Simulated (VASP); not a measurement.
# GaN (F-43m) in VASP: further runs

GaN is run at these levels: PBE; tasks: relaxation of the atoms, single point.

Everything below comes from runs of VASP 6.6.1. Logs are shortened: lines on timing, memory, paths and dates and some standing lists are left out, and cuts for length are marked.

### 1 The cell of the first run

The structure is cubic, space group F-43m (No. 216). Conventional cell: a = 4.503 Å, b = 4.503 Å, c = 4.503 Å, α = 90.00°, β = 90.00°, γ = 90.00°. Ga (site symmetry -43m) has 4 N at 1.95 Å within 2.6 Å. Within 2.6 Å of N (site symmetry -43m) lie 4 Ga at 1.95 Å.

### 2 Relaxation of the atoms, PBE (strained cell)

The input, INCAR:

```
ALGO = Normal
EDIFF = 1E-7
EDIFFG = -0.002
ENCUT = 520
GGA = PE
GGA_COMPAT = False
IBRION = 2
ISIF = 2
ISMEAR = 0
LASPH = True
LCHARG = False
LREAL = False
LWAVE = False
NELM = 120
NELMIN = 4
NSW = 60
PREC = Accurate
SIGMA = 0.02
```

The input, KPOINTS:

```
k-points
0
Gamma
  10 10 10
```

The input, POSCAR:

```
GaN
1.0
    0.0000000000      2.2516686870      2.2516686870
    2.2516686870      0.0000000000      2.2516686870
    2.2516686870      2.2516686870      0.0000000000
Ga N
1 1
Direct
    0.0000000000      0.0000000000      0.0000000000
    0.2500000000      0.2500000000      0.2500000000
```

Potentials or basis: VASP PAW PBE potentials, release 64 (Ga_d, N).

Command:

```sh
cat potpaw_PBE.64/Ga_d/POTCAR potpaw_PBE.64/N/POTCAR > POTCAR
mpirun -np 1 vasp_std > vasp.out
```

OUTCAR:

```text
EDIFF = 1E-7
   EDIFFG = -0.002
   ENCUT = 520
   GGA = PE
   IBRION = 2
   ISIF = 2
   ISMEAR = 0
   LASPH = True
   LREAL = False
   NELM = 120
   NELMIN = 4
   NSW = 60
   PREC = Accurate

 ion  position               nearest neighbor table
   1  0.000  0.000  0.000-   2 1.95   2 1.95   2 1.95   2 1.95
   2  0.250  0.250  0.250-   1 1.95   1 1.95   1 1.95   1 1.95

  LATTYP: Found a face centered cubic cell.
 ALAT       =     4.5033373740

  Lattice vectors:

 A1 = (   0.0000000000,   2.2516686870,   2.2516686870)
 A2 = (   2.2516686870,   0.0000000000,   2.2516686870)
 A3 = (   2.2516686870,   2.2516686870,   0.0000000000)

Analysis of symmetry for initial positions (statically):
=====================================================================
 Subroutine PRICEL returns:
 Original cell was already a primitive cell.

 Routine SETGRP: Setting up the symmetry group for a
 face centered cubic supercell.

 Subroutine GETGRP returns: Found 24 space group operations
 (whereof 24 operations were pure point group operations)
 out of a pool of 48 trial point group operations.

The static configuration has the point symmetry T_d .

Analysis of symmetry for dynamics (positions and initial velocities):
=====================================================================
 Subroutine PRICEL returns:
 Original cell was already a primitive cell.

 Routine SETGRP: Setting up the symmetry group for a
 face centered cubic supercell.

 Subroutine GETGRP returns: Found 24 space group operations
 (whereof 24 operations were pure point group operations)
 out of a pool of 48 trial point group operations.

The dynamic configuration has the point symmetry T_d .

 Subroutine INISYM returns: Found 24 space group operations
 (whereof 24 operations are pure point group operations),
 and found     1 'primitive' translations

----------------------------------------------------------------------------------------

                                     Primitive cell

  volume of cell :      22.8320

  direct lattice vectors                    reciprocal lattice vectors
     0.000000000  2.251668687  2.251668687    -0.222057536  0.222057536  0.222057536
     2.251668687  0.000000000  2.251668687     0.222057536 -0.222057536  0.222057536
     2.251668687  2.251668687  0.000000000     0.222057536  0.222057536 -0.222057536

  length of vectors
     3.184340395  3.184340395  3.184340395     0.384614934  0.384614934  0.384614934

  position of ions in fractional coordinates (direct lattice)
     0.000000000  0.000000000  0.000000000
     0.250000000  0.250000000  0.250000000

  ion indices of the primitive-cell ions
   primitive index   ion index
                 1           1
                 2           2

----------------------------------------------------------------------------------------

 KPOINTS: k-points

Automatic generation of k-mesh.
 Grid dimensions read from file:
 generate k-points for:   10   10   10

 Generating k-lattice:

  Cartesian coordinates                     Fractional coordinates (reciprocal lattice)
    -0.022205754  0.022205754  0.022205754     0.100000000  0.000000000  0.000000000
     0.022205754 -0.022205754  0.022205754     0.000000000  0.100000000  0.000000000
     0.022205754  0.022205754 -0.022205754     0.000000000  0.000000000  0.100000000

  Length of vectors
     0.038461493  0.038461493  0.038461493

  Shift w.r.t. Gamma in fractional coordinates (k-lattice)
     0.000000000  0.000000000  0.000000000

 Subroutine IBZKPT returns following result:
 ===========================================

 Found     47 irreducible k-points:

 Following reciprocal coordinates:
            Coordinates               Weight
  0.000000  0.000000  0.000000      1.000000
  0.100000  0.000000  0.000000      8.000000
  0.200000  0.000000  0.000000      8.000000
  0.300000  0.000000  0.000000      8.000000
  0.400000  0.000000  0.000000      8.000000
  0.500000  0.000000  0.000000      4.000000
[... 16 lines left out ...]
  0.300000  0.300000  0.000000      6.000000
  0.400000  0.300000  0.000000     24.000000
 [... further k-points ...]
   k-points           NKPTS =     47   k-points in BZ     NKDIM =     47   number of bands    NBANDS=     13
   number of dos      NEDOS =    301   number of ions     NIONS =      2
   total plane-waves  NPLWV =  13824
   dimension x,y,z NGX =    24 NGY =   24 NGZ =   24
   dimension x,y,z NGXF=    48 NGYF=   48 NGZF=   48
   ions per type =               1   1
   NGX,Y,Z   is equivalent  to a cutoff of  12.53, 12.53, 12.53 a.u.
   NGXF,Y,Z  is equivalent  to a cutoff of  25.06, 25.06, 25.06 a.u.
 SYSTEM =  unknown system
   PREC   = accura    normal or accurate (medium, high low for compatibility)
   ISTART =      0    job   : 0-new  1-cont  2-samecut
   ICHARG =      2    charge: 1-file 2-atom 10-const
   ISPIN  =      1    spin polarized calculation?
   LNONCOLLINEAR =      F non collinear calculations
   LSORBIT =      F    spin-orbit coupling
   LASPH  =      T    aspherical Exc in radial PAW
   ENCUT  =  520.0 eV  38.22 Ry    6.18 a.u.   5.92  5.92  5.92*2*pi/ulx,y,z
   NELM   =    120;   NELMIN=  4; NELMDL= -5     # of ELM steps
   EDIFF  = 0.1E-06   stopping-criterion for ELM
   LREAL  =      F    real-space projection
   EDIFFG = -.2E-02   stopping-criterion for IOM
   NSW    =     60    number of steps for IOM
   IBRION =      2    ionic relax: 0-MD 1-quasi-New 2-CG
   NFREE  =      1    steps in history (QN), initial steepest desc. (CG)
   ISIF   =      2    stress and relaxation
   ISYM   =      2    0-nonsym 1-usesym 2-fastsym
   POTIM  = 0.5000    time-step for ionic-motion
   TEBEG  =    0.0;   TEEND  =   0.0 temperature during run
   PSTRESS=    0.0 pullay stress
   NELECT =      18.0000    total number of electrons
   NUPDOWN=      -1.0000    fix difference up-down
   EMIN   =  10.00;   EMAX   =-10.00  energy-range for DOS
   EFERMI =   0.00;   METHOD = LEGACY
   ISMEAR =     0;   SIGMA  =   0.02  broadening in eV -4-tet -1-fermi 0-gaus
   EFERMI_NEDOS =   21; number of points for ismear=-14 and -15
   IALGO  =     38    algorithm
   IMIX   =      4    mixing-type and parameters
     AMIX     =   0.40;   BMIX     =  1.00
     AMIX_MAG =   1.60;   BMIX_MAG =  1.00
  volume/ion in A,a.u.               =      11.42        77.04
  Fermi-wavevector in a.u.,A,eV,Ry     =   1.512346  2.857920 31.119117  2.287191
  Thomas-Fermi vector in A             =   2.622283
   LORBIT       =      0    0 simple, 1 ext, 2 COOP (PROOUT), +10 PAW based schemes
   GGA     = PE    functional components
   LHFCALC =     F    Hartree Fock is set to
   AEXX    =    0.0000 exact exchange contribution
   IVDW    =     0    specifies the selected vdW correction
   LEPSILON=     F    determine dielectric tensor
   LRPA    =     F    only Hartree local field effects (RPA)
 conjugate gradient relaxation of ions
 non-spin polarized calculation
 Gauss-broadening in eV      SIGMA  =   0.02
  energy-cutoff  :      520.00
  volume of cell :       22.83
 maximum number of plane-waves:       636
   NGX = 11   NGY = 11   NGZ = 11

 number of electron      18.0000006 magnetization

 Free energy of the ion-electron system (eV)
  ---------------------------------------------------
  ext. energy  EPLUGINS =         0.00000000
  ---------------------------------------------------
  free energy    TOTEN  =       -12.14129262 eV

  energy without entropy =      -12.14129262  energy(sigma->0) =      -12.14129262

 E-fermi :   5.4364     XC(G=0): -11.6799

 val. band max:        5.3076582057   @ k =   0.0000   0.0000   0.0000
 cond. band min:       7.0479404735   @ k =   0.0000   0.0000   0.0000
 fundamental gap:      1.7402822678
 Fermi energy:         5.4363763597

 k-point     1 :       0.0000    0.0000    0.0000
  band No.  band energies     occupation
      1     -10.6466      2.00000
      2      -8.1357      2.00000
      3      -8.1357      2.00000
      4      -8.1357      2.00000
      5      -7.8136      2.00000
      6      -7.8136      2.00000
      7       5.3077      2.00000
      8       5.3077      2.00000
      9       5.3077      2.00000
     10       7.0479      0.00000
     11      15.6254      0.00000
     12      15.6254      0.00000
     13      15.6254      0.00000

 k-point     2 :       0.1000    0.0000    0.0000
  band No.  band energies     occupation
      1     -10.5360      2.00000
      2      -8.1220      2.00000
      3      -8.1220      2.00000
      4      -8.0970      2.00000
      5      -7.8149      2.00000
      6      -7.8149      2.00000
      7       4.2100      2.00000
      8       5.2008      2.00000
      9       5.2008      2.00000
     10       7.9034      0.00000
     11      15.1287      0.00000
     12      15.7894      0.00000
     13      15.7894      0.00000

 k-point     3 :       0.2000    0.0000    0.0000
  band No.  band energies     occupation
      1     -10.2572      2.00000
      2      -8.0902      2.00000
      3      -8.0902      2.00000
      4      -7.9346      2.00000
      5      -7.8137      2.00000
      6      -7.8137      2.00000
      7       2.3983      2.00000
      8       4.9379      2.00000
      9       4.9379      2.00000
     10       8.9834      0.00000
     11      14.3514      0.00000
     12      16.0538      0.00000
     13      16.0538      0.00000

 k-point     4 :       0.3000    0.0000    0.0000
  band No.  band energies     occupation
      1      -9.9603      2.00000
      2      -8.0620      2.00000
      3      -8.0620      2.00000
      4      -7.8000      2.00000
      5      -7.8000      2.00000
      6      -7.5387      2.00000
      7       0.5245      2.00000
      8       4.6407      2.00000
      9       4.6407      2.00000
     10       9.6658      0.00000
     11      13.9828      0.00000
     12      16.0293      0.00000
     13      16.0293      0.00000

 k-point     5 :       0.4000    0.0000    0.0000
  band No.  band energies     occupation
      1      -9.7820      2.00000
      2      -8.0498      2.00000
      3      -8.0498      2.00000
      4      -7.7774      2.00000
      5      -7.7774      2.00000
      6      -6.9298      2.00000
      7      -1.0536      2.00000
      8       4.4183      2.00000
      9       4.4183      2.00000
     10       9.9191      0.00000
     11      13.9942      0.00000
     12      15.8021      0.00000
     13      15.8021      0.00000
[... 257 lines left out ...]
 k-point    22 :      -0.2000    0.2000    0.0000
  band No.  band energies     occupation
      1      -9.8692      2.00000
      2      -8.0456      2.00000
      3      -8.0309      2.00000
      4      -7.8359      2.00000
      5      -7.8264      2.00000
      6      -7.3627      2.00000
      7       0.8460      2.00000
      8       2.9466      2.00000
      9       4.6865      2.00000
     10      10.7980      0.00000
     11      13.6850      0.00000
     12      14.8124      0.00000
     13      16.5239      0.00000

 k-point    23 :       0.3000    0.3000    0.0000
  band No.  band energies     occupation
      1      -9.7825      2.00000
      2      -7.9870      2.00000
      3      -7.9446      2.00000
      4      -7.9446      2.00000
      5      -7.7630      2.00000
      6      -7.3491      2.00000
      7       1.1288      2.00000
      8       3.4196      2.00000
      9       3.4196      2.00000
     10       9.7900      0.00000
     11      12.4098      0.00000
     12      16.5243      0.00000
     13      17.8707      0.00000

 k-point    24 :       0.4000    0.3000    0.0000
  band No.  band energies     occupation
      1      -9.6648      2.00000
      2      -8.0055      2.00000
      3      -7.9101      2.00000
      4      -7.9096      2.00000
      5      -7.7527      2.00000
      6      -6.8943      2.00000
      7       0.2823      2.00000
      8       2.8297      2.00000
      9       3.1524      2.00000
     10       9.7719      0.00000
     11      12.4740      0.00000
     12      16.1341      0.00000
     13      18.1907      0.00000

 [... further k-points ...]

------------------------ aborting loop because EDIFF is reached ----------------------------------------

  FORCE on cell =-STRESS in cart. coord.  units (eV):
  Direction    XX          YY          ZZ          XY          YZ          ZX
  --------------------------------------------------------------------------------------
  -------------------------------------------------------------------------------------
  Total        0.7890863      0.7890863      0.7890863      0.0000000      0.0000000      0.0000000
  in kB       55.3721827     55.3721827     55.3721827      0.0000000      0.0000000      0.0000000
  external PRESSURE =      55.3721827 kB  Pullay stress =       0.0000000 kB

 VOLUME and BASIS-vectors are now :
 -----------------------------------------------------------------------------
  energy-cutoff  :      520.00
  volume of cell :       22.83
      direct lattice vectors                 reciprocal lattice vectors
     0.000000000  2.251668687  2.251668687    -0.222057536  0.222057536  0.222057536
     2.251668687  0.000000000  2.251668687     0.222057536 -0.222057536  0.222057536
     2.251668687  2.251668687  0.000000000     0.222057536  0.222057536 -0.222057536

 POSITION                                       TOTAL-FORCE (eV/Angst)
 -----------------------------------------------------------------------------------
      0.00000      0.00000      0.00000         0.000000     -0.000000      0.000000
      1.12583      1.12583      1.12583        -0.000000      0.000000     -0.000000
 -----------------------------------------------------------------------------------
    total drift:                                0.000002      0.000002      0.000002

  FREE ENERGIE OF THE ION-ELECTRON SYSTEM (eV)
  ---------------------------------------------------
  free  energy   TOTEN  =       -12.1412926183 eV

  energy  without entropy=      -12.1412926183  energy(sigma->0) =      -12.14129262

 reached required accuracy - stopping structural energy minimisation
```

Run time: 13 s. Hardware: 1 thread of Intel Xeon 8481C, shared host; peak memory 0.14 GiB.

Results:

| Property | Result |
| --- | --- |
| Free energy | -12.1413 eV |
| Pressure after relaxing | 5.5 GPa |
| Band gap on the k mesh | 1.74 eV |

Final structure:
```xyz
2
Lattice="0.0000 2.2517 2.2517 2.2517 0.0000 2.2517 2.2517 2.2517 0.0000" Properties=species:S:1:pos:R:3 pbc="T T T"
Ga    0.0000    0.0000    0.0000
N     1.1258    1.1258    1.1258
```

Levels at points of the mesh, in eV from the valence-band top:
| k point | band 7 | band 8 | band 9 | band 10 | band 11 | band 12 |
| --- | --- | --- | --- | --- | --- | --- |
| (0.00, 0.00, 0.00) | 0.00 | 0.00 | 0.00 | 1.74 | 10.32 | 10.32 |
| (0.50, 0.00, 0.00) | -7.05 | -0.97 | -0.97 | 4.66 | 8.74 | 10.38 |
| (0.50, 0.50, 0.00) | -6.13 | -2.71 | -2.71 | 3.35 | 6.68 | 11.72 |

Caveat: the cell differs from its parent crystal (strained cell); the relaxation stopped at its first step, so nothing moved.

[end of part 1 of 2]
